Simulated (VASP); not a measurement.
# Ta (C2/c) in VASP: single point with BLYP

Aim: the single point of Ta with BLYP.

Everything below comes from runs of VASP 6.6.1. Logs are shortened: lines on timing, memory, paths and dates and some standing lists are left out, and cuts for length are marked.

## 1. The cell of the first run

The typed cell holds 2 atoms: a = 5.248 Å, b = 5.248 Å, c = 2.996 Å, α = 97.80°, β = 97.80°, γ = 147.66°.

## 2. Single point, BLYP

File INCAR:

```
SYSTEM = Ta
PREC     = Accurate       ! precision mode
ENCUT    = 520            ! plane-wave cutoff, eV
EDIFF    = 1E-6           ! SCF threshold, eV
ISMEAR   = -1             ! smearing method
SIGMA    = 0.1            ! smearing width, eV
LREAL    = .FALSE.        ! projectors in reciprocal space
LASPH    = .TRUE.         ! aspherical terms in the spheres
NELM     = 60             ! most SCF steps
ALGO     = Normal         ! electronic algorithm
ISIF     = 2              ! what is computed and relaxed
LWAVE    = .FALSE.        ! write WAVECAR
LCHARG   = .FALSE.        ! write CHGCAR
GGA      = B5             ! functional
ALDAX    = 1.0          
AGGAX    = 1.0          
AGGAC    = 1.0          
ALDAC    = 0.0          
NBANDS   = 18             ! bands
KPAR     = 4
```

File KPOINTS:

```
Automatic mesh
0
G
  21 21 20
  0 0 0
```

File POSCAR:

```
Ta
1.0
   -3.5640169096      3.5646565537      1.4616345108
    3.5646565537     -3.5640169096      1.4616345108
    1.8496956610      1.8496956610     -1.4604630016
Ta
2
Direct
    0.9999515128      0.0000484872      1.0000000000
    0.7500484872      0.2499515128      0.5000000000
```

Potentials or basis: VASP PAW PBE potentials, release 64 (Ta_pv).

On the command line:

```
$ cat potpaw_PBE.64/Ta_pv/POTCAR > POTCAR
$ mpirun -np 4 vasp_std > vasp.out
```

OUTCAR:

```text
SYSTEM = Ta
   PREC = Accurate
   ENCUT = 520
   EDIFF = 1E-6
   ISMEAR = -1
   LREAL = .FALSE.
   LASPH = .TRUE.
   NELM = 60
   ISIF = 2
   GGA = B5

 ion  position               nearest neighbor table
   1  1.000  0.000  0.000-   2 2.93   2 2.93   2 2.93   2 2.93   2 3.59   2 3.59   2 3.59   2 3.59

   2  0.750  0.250  0.500-   1 2.93   1 2.93   1 2.93   1 2.93   1 3.59   1 3.59   1 3.59   1 3.59

  LATTYP: Found a base centered monoclinic cell.
 ALAT       =     2.9232691616
 B/A-ratio  =     3.4486960100
 C/A-ratio  =     1.0248619404
 COS(beta)  =    -0.4872093247

  Lattice vectors:

 A1 = (  -3.5640169096,   3.5646565537,   1.4616345108)
 A2 = (   3.5646565537,  -3.5640169096,   1.4616345108)
 A3 = (   1.8496956610,   1.8496956610,  -1.4604630016)

Analysis of symmetry for initial positions (statically):
=====================================================================
 Subroutine PRICEL returns:
 Original cell was already a primitive cell.

 Routine SETGRP: Setting up the symmetry group for a
 base centered monoclinic supercell.

 Subroutine GETGRP returns: Found  4 space group operations
 (whereof  2 operations were pure point group operations)
 out of a pool of  4 trial point group operations.

The static configuration has the point symmetry C_2 .
 The point group associated with its full space group is C_2h.

Analysis of symmetry for dynamics (positions and initial velocities):
=====================================================================
 Subroutine PRICEL returns:
 Original cell was already a primitive cell.

 Routine SETGRP: Setting up the symmetry group for a
 base centered monoclinic supercell.

 Subroutine GETGRP returns: Found  4 space group operations
 (whereof  2 operations were pure point group operations)
 out of a pool of  4 trial point group operations.

The dynamic configuration has the point symmetry C_2 .
 The point group associated with its full space group is C_2h.

 Subroutine INISYM returns: Found  4 space group operations
 (whereof  2 operations are pure point group operations),
 and found     1 'primitive' translations

----------------------------------------------------------------------------------------

                                     Primitive cell

  volume of cell :      38.5525

  direct lattice vectors                    reciprocal lattice vectors
    -3.564016910  3.564656554  1.461634511     0.064886436  0.205164989  0.342023692
     3.564656554 -3.564016910  1.461634511     0.205164989  0.064886436  0.342023692
     1.849695661  1.849695661 -1.460463002     0.270268046  0.270268046 -0.000118275

  length of vectors
     5.248368158  5.248368158  2.995947305     0.404083071  0.404083071  0.382216754

  position of ions in fractional coordinates (direct lattice)
     0.999951513  0.000048487  0.000000000
     0.750048487  0.249951513  0.500000000

  ion indices of the primitive-cell ions
   primitive index   ion index
                 1           1
                 2           2

----------------------------------------------------------------------------------------

 KPOINTS: Automatic mesh

Automatic generation of k-mesh.
 Grid dimensions read from file:
 generate k-points for:   21   21   20

 Generating k-lattice:

  Cartesian coordinates                     Fractional coordinates (reciprocal lattice)
     0.003089830  0.009769761  0.016286842     0.047619048  0.000000000 -0.000000000
     0.009769761  0.003089830  0.016286842     0.000000000  0.047619048 -0.000000000
     0.013513402  0.013513402 -0.000005914     0.000000000  0.000000000  0.050000000

  Length of vectors
     0.019242051  0.019242051  0.019110838

  Shift w.r.t. Gamma in fractional coordinates (k-lattice)
     0.000000000  0.000000000  0.000000000

 Subroutine IBZKPT returns following result:
 ===========================================

 Found   2321 irreducible k-points:

 Following reciprocal coordinates:
            Coordinates               Weight
  0.000000  0.000000  0.000000      1.000000
  0.047619  0.000000 -0.000000      4.000000
  0.095238  0.000000 -0.000000      4.000000
  0.142857 -0.000000 -0.000000      4.000000
  0.190476  0.000000 -0.000000      4.000000
  0.238095 -0.000000 -0.000000      4.000000
[... 16 lines left out ...]
 -0.428571  0.047619  0.000000      4.000000
 -0.380952  0.047619  0.000000      4.000000
 [... further k-points ...]
   k-points           NKPTS =   2321   k-points in BZ     NKDIM =   2321   number of bands    NBANDS=     18
   number of dos      NEDOS =    301   number of ions     NIONS =      2
   total plane-waves  NPLWV =  38400
   dimension x,y,z NGX =    40 NGY =   40 NGZ =   24
   dimension x,y,z NGXF=    80 NGYF=   80 NGZF=   48
   ions per type =               2
   NGX,Y,Z   is equivalent  to a cutoff of  12.67, 12.67, 13.32 a.u.
   NGXF,Y,Z  is equivalent  to a cutoff of  25.34, 25.34, 26.64 a.u.
 SYSTEM =  Ta
   PREC   = accura    normal or accurate (medium, high low for compatibility)
   ISTART =      0    job   : 0-new  1-cont  2-samecut
   ICHARG =      2    charge: 1-file 2-atom 10-const
   ISPIN  =      1    spin polarized calculation?
   LNONCOLLINEAR =      F non collinear calculations
   LSORBIT =      F    spin-orbit coupling
   LASPH  =      T    aspherical Exc in radial PAW
   ENCUT  =  520.0 eV  38.22 Ry    6.18 a.u.   9.76  9.76  5.57*2*pi/ulx,y,z
   NELM   =     60;   NELMIN=  2; NELMDL= -5     # of ELM steps
   EDIFF  = 0.1E-05   stopping-criterion for ELM
   LREAL  =      F    real-space projection
   EDIFFG = 0.1E-04   stopping-criterion for IOM
   NSW    =      0    number of steps for IOM
   IBRION =     -1    ionic relax: 0-MD 1-quasi-New 2-CG
   NFREE  =      0    steps in history (QN), initial steepest desc. (CG)
   ISIF   =      2    stress and relaxation
   ISYM   =      2    0-nonsym 1-usesym 2-fastsym
   POTIM  = 0.5000    time-step for ionic-motion
   TEBEG  =    0.0;   TEEND  =   0.0 temperature during run
   PSTRESS=    0.0 pullay stress
   NELECT =      22.0000    total number of electrons
   NUPDOWN=      -1.0000    fix difference up-down
   EMIN   =  10.00;   EMAX   =-10.00  energy-range for DOS
   EFERMI =   0.00;   METHOD = LEGACY
   ISMEAR =    -1;   SIGMA  =   0.10  broadening in eV -4-tet -1-fermi 0-gaus
   EFERMI_NEDOS =   21; number of points for ismear=-14 and -15
   IALGO  =     38    algorithm
   IMIX   =      4    mixing-type and parameters
     AMIX     =   0.40;   BMIX     =  1.00
     AMIX_MAG =   1.60;   BMIX_MAG =  1.00
  volume/ion in A,a.u.               =      19.28       130.08
  Fermi-wavevector in a.u.,A,eV,Ry     =   1.357891  2.566041 25.087333  1.843867
  Thomas-Fermi vector in A             =   2.484771
   LORBIT       =      0    0 simple, 1 ext, 2 COOP (PROOUT), +10 PAW based schemes
   GGA     = B5    functional components
   LHFCALC =     F    Hartree Fock is set to
   AEXX    =    0.0000 exact exchange contribution
   IVDW    =     0    specifies the selected vdW correction
   LEPSILON=     F    determine dielectric tensor
   LRPA    =     F    only Hartree local field effects (RPA)
 non-spin polarized calculation
  energy-cutoff  :      520.00
  volume of cell :       38.55
 maximum number of plane-waves:      1063
   NGX = 19   NGY = 19   NGZ = 11

 number of electron      21.9999997 magnetization

 Free energy of the ion-electron system (eV)
  ---------------------------------------------------
  ext. energy  EPLUGINS =         0.00000000
  ---------------------------------------------------
  free energy    TOTEN  =       -20.41692237 eV

  energy without entropy =      -20.34231499  energy(sigma->0) =      -20.37961868

 E-fermi :   5.7329     XC(G=0): -11.6473

 val. band max:        5.7325596613   @ k =  -0.3810  -0.4762   0.1500
 cond. band min:       5.7340837632   @ k =  -0.3333   0.2857   0.2000
 fundamental gap:      0.0015241019
 Fermi energy:         5.7329251683

 k-point     1 :       0.0000    0.0000    0.0000
  band No.  band energies     occupation
      1     -28.6770      2.00000
      2     -27.8050      2.00000
      3     -27.7029      2.00000
      4     -27.6898      2.00000
      5     -27.6844      2.00000
      6     -27.6475      2.00000
[... 10 lines left out ...]
     17       9.5193      0.00000
     18      11.2633      0.00000

 k-point     2 :       0.0476    0.0000   -0.0000
  band No.  band energies     occupation
      1     -28.6700      2.00000
      2     -27.8141      2.00000
      3     -27.7129      2.00000
      4     -27.7033      2.00000
      5     -27.6965      2.00000
      6     -27.6539      2.00000
[... 10 lines left out ...]
     17       9.7284      0.00000
     18      11.2775      0.00000

 k-point     3 :       0.0952    0.0000   -0.0000
  band No.  band energies     occupation
      1     -28.6494      2.00000
      2     -27.8444      2.00000
      3     -27.7622      2.00000
      4     -27.7521      2.00000
      5     -27.7014      2.00000
      6     -27.6687      2.00000
[... 10 lines left out ...]
     17      10.1552      0.00000
     18      11.3598      0.00000

 k-point     4 :       0.1429   -0.0000   -0.0000
  band No.  band energies     occupation
      1     -28.6172      2.00000
      2     -27.9088      2.00000
      3     -27.8511      2.00000
      4     -27.8008      2.00000
      5     -27.7107      2.00000
      6     -27.6871      2.00000
[... 375 lines left out ...]
      4     -27.9544      2.00000
      5     -27.9121      2.00000
      6     -27.7773      2.00000
[... 10 lines left out ...]
     17      11.5829      0.00000
     18      12.3612      0.00000

 k-point    23 :      -0.4286    0.0476    0.0000
  band No.  band energies     occupation
      1     -28.5084      2.00000
      2     -28.4874      2.00000
      3     -28.2352      2.00000
      4     -27.9451      2.00000
      5     -27.8878      2.00000
      6     -27.7673      2.00000
[... 10 lines left out ...]
     17      11.0207      0.00000
     18      12.2614      0.00000

 k-point    24 :      -0.3810    0.0476    0.0000
  band No.  band energies     occupation
      1     -28.4623      2.00000
      2     -28.4063      2.00000
      3     -28.2181      2.00000
      4     -27.9288      2.00000
      5     -27.8547      2.00000
      6     -27.7535      2.00000
[... 10 lines left out ...]
     17      10.4580      0.00000
     18      12.1651      0.00000

 [... further k-points ...]

------------------------ aborting loop because EDIFF is reached ----------------------------------------

  FORCE on cell =-STRESS in cart. coord.  units (eV):
  Direction    XX          YY          ZZ          XY          YZ          ZX
  --------------------------------------------------------------------------------------
  -------------------------------------------------------------------------------------
  Total        0.2245519      0.2245519      0.1269089     -0.0072321     -0.0061439     -0.0061439
  in kB        9.3319941      9.3319941      5.2741181     -0.3005544     -0.2553306     -0.2553308
  external PRESSURE =       7.9793687 kB  Pullay stress =       0.0000000 kB

 VOLUME and BASIS-vectors are now :
 -----------------------------------------------------------------------------
  energy-cutoff  :      520.00
  volume of cell :       38.55
      direct lattice vectors                 reciprocal lattice vectors
    -3.564016910  3.564656554  1.461634511     0.064886436  0.205164989  0.342023692
     3.564656554 -3.564016910  1.461634511     0.205164989  0.064886436  0.342023692
     1.849695661  1.849695661 -1.460463002     0.270268046  0.270268046 -0.000118275

 POSITION                                       TOTAL-FORCE (eV/Angst)
 -----------------------------------------------------------------------------------
     -3.56367      3.56431      1.46163        -0.006528      0.006528     -0.000000
     -0.85735      2.70768      0.73140         0.006528     -0.006528      0.000000
 -----------------------------------------------------------------------------------
    total drift:                                0.000000     -0.000000     -0.000000

  FREE ENERGIE OF THE ION-ELECTRON SYSTEM (eV)
  ---------------------------------------------------
  free  energy   TOTEN  =       -20.4169223740 eV

  energy  without entropy=      -20.3423149945  energy(sigma->0) =      -20.37961868
```

Run time: 10 min. Hardware: 4 MPI ranks of Intel Xeon Platinum 8259CL at 2.50GHz (Skylake/Cascade Lake), shared host; peak memory 1.3 GiB.

What came out:

* Free energy: -20.4169 eV
* Pressure: 0.8 GPa
* Largest force: 0.009 eV/Å
* Band gap on the k mesh: zero (bands 11 and 12 overlap by 2.64 eV)

Forces in eV/Å, atoms in the order of the input:
```
Ta  -0.007  0.007  0.000
Ta   0.007 -0.007  0.000
```

Stress tensor (GPa, compression positive):
```
 0.93 -0.03 -0.03
-0.03  0.93 -0.03
-0.03 -0.03  0.53
```

Levels at points of the mesh, in eV from the Fermi level:
| k point | band 8 | band 9 | band 10 | band 11 | band 12 | band 13 | band 14 | band 15 |
| --- | --- | --- | --- | --- | --- | --- | --- | --- |
| (0.00, 0.00, 0.00) | -4.38 | -0.48 | 0.20 | 0.68 | 1.26 | 1.28 | 1.44 | 1.93 |
| (0.00, 0.00, 0.50) | -3.32 | -1.66 | -1.66 | -0.83 | -0.83 | 3.53 | 3.53 | 5.97 |

Caveat: the PAW data sets were made with another functional, which shifts forces and pressure a little; spin-orbit coupling is left out, which moves the levels of the heavy elements.
